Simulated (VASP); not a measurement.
Wanted: the native input for a VASP 6.6.1 run.

```yaml
Task: relaxation of the atoms
Functional: PBEsol
Potentials_or_basis: VASP PAW PBE potentials, release 64 (Mg, O)
Cutoff: 520 eV
k_mesh: 10 × 10 × 10
Occupations: gaussian, width 0.01 eV
Spin: no spin polarisation
Dipole_correction: no
Further_INCAR_settings: ALGO = Normal; EDIFF = 1e-07; IBRION = 2; EDIFFG = -0.002; NSW = 50
```

The structure of MgO lies in POSCAR:

```
MgO
1.0
    0.0105357006      2.1124079760      2.1124079760
    2.1124079760      0.0105357006      2.1124079760
    2.1124079760      2.1124079760      0.0105357006
Mg O
1 1
Direct
    0.0000000000      0.0000000000      0.0000000000
    0.5000000000      0.5000000000      0.5000000000
```

This cell differs from its parent crystal: equal xy, yz and zx engineering shears of +0.5 %.

One way to write it, as run:

INCAR

```
SYSTEM = MgO
PREC = Accurate
ENCUT = 520
EDIFF = 1E-7
ISMEAR = 0
SIGMA = 0.01
LREAL = .False.
LASPH = .True.
NELM = 120
ALGO = Normal
ISIF = 2
LWAVE = .False.
LCHARG = .False.
GGA = PS
IBRION = 2
NSW = 50
EDIFFG = -0.002
GGA_COMPAT = .False.
NELMIN = 4
```

KPOINTS

```
Automatic mesh
0
Gamma
  10 10 10
  0 0 0
```

Potentials or basis: VASP PAW PBE potentials, release 64 (Mg, O).

Launch:

```bash
$ cat potpaw_PBE.64/Mg/POTCAR potpaw_PBE.64/O/POTCAR > POTCAR
$ mpirun -np 1 vasp_std > vasp.out
```

Results of the run:

| Item | Value |
| --- | --- |
| Pressure after relaxing | -0.5 GPa |
| Band gap on the k mesh | 4.60 eV |

Caveat: the cell differs from its parent crystal (equal xy, yz and zx engineering shears of +0.5 %); the PAW data sets were made with another functional, which shifts forces and pressure a little.

Wall time 16 s on 1 thread of Intel Xeon 8481C (shared host), peak memory 0.15 GiB.
